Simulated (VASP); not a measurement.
# NbSeS in VASP: notebook

The runs below take NbSeS through single point, with PBE+D3(BJ).

All numbers are computed with VASP 6.6.1; they aren't measurements. Logs are shortened: lines on timing, memory, paths and dates and some standing lists are left out, and cuts for length are marked.

## Step 1: The cell of the first run

The cell holds a slab with vacuum, 3 atoms: a = 3.242 Å, b = 3.242 Å, c = 32.000 Å, α = 90.00°, β = 90.00°, γ = 120.00°.

## Step 2: Single point, PBE+D3(BJ) (biaxial strain -0.040, then relaxed in part)

File INCAR:

```
SYSTEM = NbSeS
PREC = Accurate
ENCUT = 400
EDIFF = 1E-6
ISMEAR = 0
SIGMA = 0.1
LREAL = .FALSE.
LASPH = .TRUE.
NELM = 120
ALGO = Normal
ISIF = 2
LWAVE = .FALSE.
LCHARG = .FALSE.
LDIPOL = .TRUE.
IDIPOL = 3
DIPOL = 0.5 0.5 0.500
GGA = PE
IVDW = 12
NBANDS = 20
GGA_COMPAT = .FALSE.
NELMDL = -8
```

File KPOINTS:

```
Automatic mesh
0
G
  15 15 1
  0 0 0
```

File POSCAR:

```
NbSeS
1.0
    3.2422742420      0.0000000000      0.0000000000
   -1.6211371210      2.8078918596      0.0000000000
    0.0000000000      0.0000000000     32.0000000000
Nb S Se
1 1 1
Direct
    0.0000000000      0.0000000000      0.5022500110
    0.3333333333      0.6666666667      0.5510644879
    0.3333333333      0.6666666667      0.4466855010
```

Potentials or basis: VASP PAW PBE potentials, release 64 (Nb_sv, S, Se).

Launch:

```console
cat potpaw_PBE.64/Nb_sv/POTCAR potpaw_PBE.64/S/POTCAR potpaw_PBE.64/Se/POTCAR > POTCAR
mpirun -np 1 vasp_std > vasp.out
```

OUTCAR:

```text
SYSTEM = NbSeS
   PREC = Accurate
   ENCUT = 400
   EDIFF = 1E-6
   ISMEAR = 0
   LREAL = .FALSE.
   LASPH = .TRUE.
   NELM = 120
   ISIF = 2
   GGA = PE
   IVDW = 12
   NELMDL = -8
 IVDW          = 12

 ion  position               nearest neighbor table
   1  0.000  0.000  0.502-   2 2.44   2 2.44   2 2.44   3 2.58   3 2.58   3 2.58
   2  0.333  0.667  0.551-   1 2.44   1 2.44   1 2.44
   3  0.333  0.667  0.447-   1 2.58   1 2.58   1 2.58

  LATTYP: Found a hexagonal cell.
 ALAT       =     3.2422742420
 C/A-ratio  =     9.8696154648

  Lattice vectors:

 A1 = (   3.2422742420,   0.0000000000,   0.0000000000)
 A2 = (  -1.6211371210,   2.8078918596,   0.0000000000)
 A3 = (   0.0000000000,   0.0000000000,  32.0000000000)

Analysis of symmetry for initial positions (statically):
=====================================================================
 Subroutine PRICEL returns:
 Original cell was already a primitive cell.

 Routine SETGRP: Setting up the symmetry group for a
 hexagonal supercell.

 Subroutine GETGRP returns: Found  6 space group operations
 (whereof  6 operations were pure point group operations)
 out of a pool of 24 trial point group operations.

The static configuration has the point symmetry C_3v.

Analysis of symmetry for dynamics (positions and initial velocities):
=====================================================================
 Subroutine PRICEL returns:
 Original cell was already a primitive cell.

 Routine SETGRP: Setting up the symmetry group for a
 hexagonal supercell.

 Subroutine GETGRP returns: Found  6 space group operations
 (whereof  6 operations were pure point group operations)
 out of a pool of 24 trial point group operations.

The dynamic configuration has the point symmetry C_3v.

 Subroutine INISYM returns: Found  6 space group operations
 (whereof  6 operations are pure point group operations),
 and found     1 'primitive' translations

----------------------------------------------------------------------------------------

                                     Primitive cell

  volume of cell :     291.3266

  direct lattice vectors                    reciprocal lattice vectors
     3.242274242  0.000000000  0.000000000     0.308425483  0.178069536  0.000000000
    -1.621137121  2.807891860  0.000000000     0.000000000  0.356139072  0.000000000
     0.000000000  0.000000000 32.000000000     0.000000000  0.000000000  0.031250000

[... 89 lines left out ...]
   IBRION =     -1    ionic relax: 0-MD 1-quasi-New 2-CG
   NFREE  =      0    steps in history (QN), initial steepest desc. (CG)
   ISIF   =      2    stress and relaxation
   ISYM   =      2    0-nonsym 1-usesym 2-fastsym
   POTIM  = 0.5000    time-step for ionic-motion
   TEBEG  =    0.0;   TEEND  =   0.0 temperature during run
   PSTRESS=    0.0 pullay stress
   NELECT =      25.0000    total number of electrons
   NUPDOWN=      -1.0000    fix difference up-down
   EMIN   =  10.00;   EMAX   =-10.00  energy-range for DOS
   EFERMI =   0.00;   METHOD = LEGACY
   ISMEAR =     0;   SIGMA  =   0.10  broadening in eV -4-tet -1-fermi 0-gaus
   EFERMI_NEDOS =   21; number of points for ismear=-14 and -15
   IALGO  =     38    algorithm
   IMIX   =      4    mixing-type and parameters
     AMIX     =   0.40;   BMIX     =  1.00
     AMIX_MAG =   1.60;   BMIX_MAG =  1.00
  volume/ion in A,a.u.               =      97.11       655.32
  Fermi-wavevector in a.u.,A,eV,Ry     =   0.722096  1.364563  7.094381  0.521422
  Thomas-Fermi vector in A             =   1.811971
   LORBIT       =      0    0 simple, 1 ext, 2 COOP (PROOUT), +10 PAW based schemes
   GGA     = PE    functional components
   LHFCALC =     F    Hartree Fock is set to
   AEXX    =    0.0000 exact exchange contribution
   IVDW    =    12    specifies the selected vdW correction
   LEPSILON=     F    determine dielectric tensor
   LRPA    =     F    only Hartree local field effects (RPA)
 non-spin polarized calculation
 Gauss-broadening in eV      SIGMA  =   0.10
  energy-cutoff  :      400.00
  volume of cell :      291.33
 maximum number of plane-waves:      5331
 NGX is ok and might be reduce to    24
   NGX = 11   NGY = 11   NGZ =105

 number of electron      25.0000002 magnetization

 dipolmoment           0.000000      0.000000      0.014947 electrons x Angstroem

 Free energy of the ion-electron system (eV)
  ---------------------------------------------------
  ext. energy  EPLUGINS =         0.00000000
  ---------------------------------------------------
  free energy    TOTEN  =       -20.50584034 eV

  energy without entropy =      -20.48961496  energy(sigma->0) =      -20.49772765

 E-fermi :  -3.1434     XC(G=0):  -2.4780

 val. band max:       -3.1443128360   @ k =   0.1333   0.1333   0.0000
 cond. band min:      -3.1346012462   @ k =   0.4667   0.0667   0.0000
 fundamental gap:      0.0097115898
 Fermi energy:        -3.1433658513

 k-point     1 :       0.0000    0.0000    0.0000
  band No.  band energies     occupation
      1     -57.8810      2.00000
      2     -34.0433      2.00000
      3     -33.7756      2.00000
      4     -33.7756      2.00000
      5     -17.0846      2.00000
      6     -15.9414      2.00000
[... 541 lines left out ...]
     19       5.4423      0.00000
     20       5.8628      0.00000

 [... further k-points ...]

------------------------ aborting loop because EDIFF is reached ----------------------------------------

 vacuum level on the upper side and lower side of the slab       (xc-potential included)         0.139        -0.153

 Edisp (eV)   -1.03608

 E8    (eV) :    -0.4712

  FORCE on cell =-STRESS in cart. coord.  units (eV):
  Direction    XX          YY          ZZ          XY          YZ          ZX
  --------------------------------------------------------------------------------------
  -------------------------------------------------------------------------------------
  Total       3.39954     3.39954    -0.12058    -0.00000     0.00000     0.00000
  in kB      18.69609    18.69609    -0.66313    -0.00000     0.00000     0.00000
  external pressure =       12.24 kB  Pullay stress =        0.00 kB

 VOLUME and BASIS-vectors are now :
 -----------------------------------------------------------------------------
  energy-cutoff  :      400.00
  volume of cell :      291.33
      direct lattice vectors                 reciprocal lattice vectors
     3.242274242  0.000000000  0.000000000     0.308425483  0.178069536  0.000000000
    -1.621137121  2.807891860  0.000000000     0.000000000  0.356139072  0.000000000
     0.000000000  0.000000000 32.000000000     0.000000000  0.000000000  0.031250000

 POSITION                                       TOTAL-FORCE (eV/Angst)
 -----------------------------------------------------------------------------------
      0.00000      0.00000     16.07200         0.000000      0.000000      0.025715
     -0.00000      1.87193     17.63406        -0.000000      0.000000     -0.018072
     -0.00000      1.87193     14.29394        -0.000000     -0.000000     -0.007642
 -----------------------------------------------------------------------------------
    total drift:                                0.000000     -0.000000     -0.000429

  FREE ENERGIE OF THE ION-ELECTRON SYSTEM (eV)
  ---------------------------------------------------
  free  energy   TOTEN  =       -21.5419215930 eV

  energy  without entropy=      -21.5256962124  energy(sigma->0) =      -21.53380890

 vacuum level on the upper side and lower side of the slab         2.565         2.268
```

stdout:

```text
POSCAR found type information on POSCAR NbS Se
 POSCAR found :  3 types and       3 ions
 scaLAPACK will be used
 LDA part: xc-table for (Slater+PW92), standard interpolation
 POSCAR, INCAR and KPOINTS ok, starting setup
 FFT: planning ... GRIDC
 FFT: planning ... GRID_SOFT
 FFT: planning ... GRID
 WAVECAR not read
 entering main loop
```

It took 2.9 min on 1 thread of Intel Xeon 6975P-C (Granite Rapids), shared host; peak memory 0.36 GiB.

Results:

- Free energy: -21.5419 eV
- Largest force: 0.026 eV/Å
- Band gap on the k mesh: zero (an odd number of electrons rules out a gap without spin polarisation)
- Dispersion energy per atom: -0.345 eV

Forces in eV/Å, atoms in the order of the input:
```
Nb   0.000  0.000  0.026
S    0.000  0.000 -0.018
Se   0.000  0.000 -0.008
```

Levels at points of the mesh, in eV from the Fermi level:
```tsv
k point	band 10	band 11	band 12	band 13	band 14	band 15
(0.00, 0.00, 0.00)	-1.95	-0.46	-0.46	0.38	3.34	3.34
```

Caveat: the cell differs from its parent crystal (biaxial strain -0.040, then relaxed in part).

(Continued in part 2 of 2.)

The gap in the log of VASP goes by the Fermi energy; the results here count the filled bands.